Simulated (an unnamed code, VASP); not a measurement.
## One calculation of Ca2O, two programs

```
CELL_PARAMETERS angstrom
5.34458 0.00000 0.00000
0.00000 5.34458 0.00000
0.00000 0.00000 5.42117
ATOMIC_POSITIONS crystal
Ca 0.33333 0.33333 0.00000
Ca 0.66667 0.66667 0.00000
Ca 0.66667 0.33333 0.50000
Ca 0.33333 0.66667 0.50000
O 0.00000 0.00000 0.75000
O 0.00000 0.00000 0.25000
```

Alike in both runs: task relaxation of cell and atoms; functional PBE; k mesh 4 × 4 × 4; occupations gaussian, width 0.1 eV; no spin polarisation.

|  | VASP | unnamed code |
| --- | --- | --- |
| version | VASP 6.6.1 | unnamed code |
| potentials or method | VASP PAW PBE potentials, release 64 (Ca_sv, O), cutoff 600 eV | scalar-relativistic, plane waves, PAW |
| valence electrons in the cell | 52 | 52 |

```tsv
	VASP	unnamed code	unnamed code less VASP
gap on the k mesh at the Fermi level, each at its own relaxed structure (eV)	none	none	-
relaxed volume (Å³/atom)	31.27	31.28	+0.007
relaxed length of the cell vector where the two differ most in proportion (Å)	5.995	5.958	-0.0374
```

A gap of «none» marks a metal or a gap that the smearing closes.

Noted on VASP's run: the volume moved by over 15 %.

Run times:

|  | VASP | unnamed code |
| --- | --- | --- |
| wall time | not given | 83 s |
| run on | 1 core | 1 thread |
| processor | Intel Xeon 6975P-C (Granite Rapids) | Arm Neoverse V1 |
| launch command | `mpirun -np 1 vasp_std > vasp.out` | `dft run input.yaml --threads 1 --pin off --max-ram 2560MiB --backend cpu --events-out ev --progress --plain --runs-dir out` |

Each run was timed once on a shared host, so it is rough. The unnamed code's time covers its whole relaxation, of 12 steps. The unnamed code was a development build.
